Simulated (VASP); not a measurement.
## CrTe2: single point with PBEsol

System: CrTe2, a slab with vacuum.

```
Cr Te
1.0
     3.49513    0.00000    0.00000
    -1.74756    3.02687    0.00000
     0.00000    0.00000   30.54289
Cr Te
1 2
Cartesian
  0.0000 0.0000 9.0000
  0.0000 2.0179 10.6866
  1.7476 1.0090 7.3134
```

- Program: VASP 6.6.1
- Task: single point
- Functional: PBEsol
- Potentials or basis: VASP PAW PBE potentials, release 64 (Cr_pv, Te)
- Cutoff: 400 eV
- k mesh: 6 × 6 × 1
- Occupations: fermi-dirac, width 0.02 eV
- Spin: no spin polarisation

```json
{
  "Largest force": "0.167 eV/Å",
  "Band gap on the k mesh": "zero (bands 12 and 13 overlap by 0.01 eV)"
}
```

Forces in eV/Å, atoms in the order of the input:
```
Cr   0.000  0.000  0.000
Te   0.000  0.000 -0.167
Te   0.000  0.000  0.167
```

Levels at points of the mesh, in eV from the Fermi level:
| k point | band 10 | band 11 | band 12 | band 13 | band 14 | band 15 |
| --- | --- | --- | --- | --- | --- | --- |
| (0.00, 0.00, 0.00) | -0.68 | -0.67 | -0.67 | 1.66 | 1.66 | 3.31 |
| (0.50, 0.00, 0.00) | -2.36 | -1.17 | -0.78 | 0.00 | 0.37 | 2.02 |

It took 28 s on 1 thread of Intel Xeon 8481C (shared host), peak memory 0.32 GiB.

Caveat: the PAW data sets were made with another functional, which shifts forces and pressure a little; spin-orbit coupling is left out, which moves the levels of the heavy elements; the run has no spin polarisation. Spin polarisation is off, so any magnetic state and its effect on volume and gap are missing.
